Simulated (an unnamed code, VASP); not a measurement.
## InGa2N3 in VASP and in the unnamed code

File INCAR:

```
SYSTEM = InGa2N3
ALGO = Normal
EDIFF = 1E-6
EDIFFG = -0.01
ENCUT = 600
GGA = PE
IBRION = 2
ISIF = 3
ISMEAR = 0
LASPH = .TRUE.
LCHARG = .FALSE.
LREAL = .FALSE.
LWAVE = .FALSE.
NELM = 80
NSW = 100
PREC = Accurate
SIGMA = 0.02
```

Contents of KPOINTS:

```
k-points
0
G
  12 12 6
  0 0 0
```

POSCAR

```
InGa2N3
1.0
    3.1217584844      0.0000000000      0.0000000000
   -1.5608792422      2.7035221520      0.0000000000
    0.0000000000      0.0000000000      7.6820057159
In Ga N
1 2 3
Direct
    0.0000000000      0.0000000000      0.0000000000
    0.3333333333      0.6666666667      0.6588078890
    0.6666666667      0.3333333333      0.3411921110
    0.3333333333      0.6666666667      0.1872385912
    0.6666666667      0.3333333333      0.8127614088
    0.0000000000      0.0000000000      0.5000000000
```

Input for the unnamed code:

```yaml
crystal:
  lattice:
    - [3.1217584844, 0.0, 0.0]
    - [-1.5608792422, 2.703522152, 0.0]
    - [0.0, 0.0, 7.6820057159]
  atoms:
    - { symbol: In, position: [0.0, 0.0, 0.0] }
    - { symbol: Ga, position: [0.3333333333, 0.6666666667, 0.658807889] }
    - { symbol: Ga, position: [0.6666666667, 0.3333333333, 0.341192111] }
    - { symbol: "N", position: [0.3333333333, 0.6666666667, 0.1872385912] }
    - { symbol: "N", position: [0.6666666667, 0.3333333333, 0.8127614088] }
    - { symbol: "N", position: [0.0, 0.0, 0.5] }
basis:
  ecutwfc: 420
kpoints:
  mp_grid: { grid: [12, 12, 6] }
hamiltonian:
  xc: pbe
scf:
  occupations: { method: gaussian, width: 0.02 }
output:
  forces: true
  stress: true
  eigenvalues: true
  write_density: true
  write_potential: true
  elf: true
  volumetric_format: npy
relax:
  adjacent_minimum: "off"
  f_tol: 0.01
  max_steps: 80
  cell: { stress_tol: 0.05 }
```

Alike in both runs: task relaxation of cell and atoms; functional PBE; k mesh 12 × 12 × 6; occupations gaussian, width 0.02 eV; no spin polarisation.

|  | VASP | unnamed code |
| --- | --- | --- |
| version | VASP 6.6.1 | unnamed code |
| potentials or method | VASP PAW PBE potentials, release 64 (In_d, Ga_d, N) | scalar-relativistic, plane waves, PAW |
| plane-wave cutoff (eV) | 600 | 420 |
| valence electrons in the cell | 54 | 54 |

The unnamed code gave:

* gap on the k mesh at the Fermi level, each at its own relaxed structure (eV): 0.34
* relaxed volume (Å³/atom): 10.82
* relaxed length of the cell vector where the two differ most in proportion (Å): 7.685

Q: Which values does VASP return?

A: gap on the k mesh at the Fermi level, each at its own relaxed structure (eV): 0.32; relaxed volume (Å³/atom): 10.84; relaxed length of the cell vector where the two differ most in proportion (Å): 7.690.

Run times:

|  | VASP | unnamed code |
| --- | --- | --- |
| wall time | not given | 74 s |
| run on | 1 core | 1 thread |
| processor | Intel Xeon Platinum 8488C (Sapphire Rapids) | AMD EPYC 7R43 (Zen 3) |
| launch command | `mpirun -np 1 vasp_std > vasp.out` | `dft run input.yaml --threads 1 --pin off --max-ram 2560MiB --backend cpu --events-out ev --progress --plain --runs-dir out` |

Each time is that of a single run on a shared host, so it is rough. The unnamed code's time covers its whole relaxation, of 4 steps. The unnamed code was a development build.
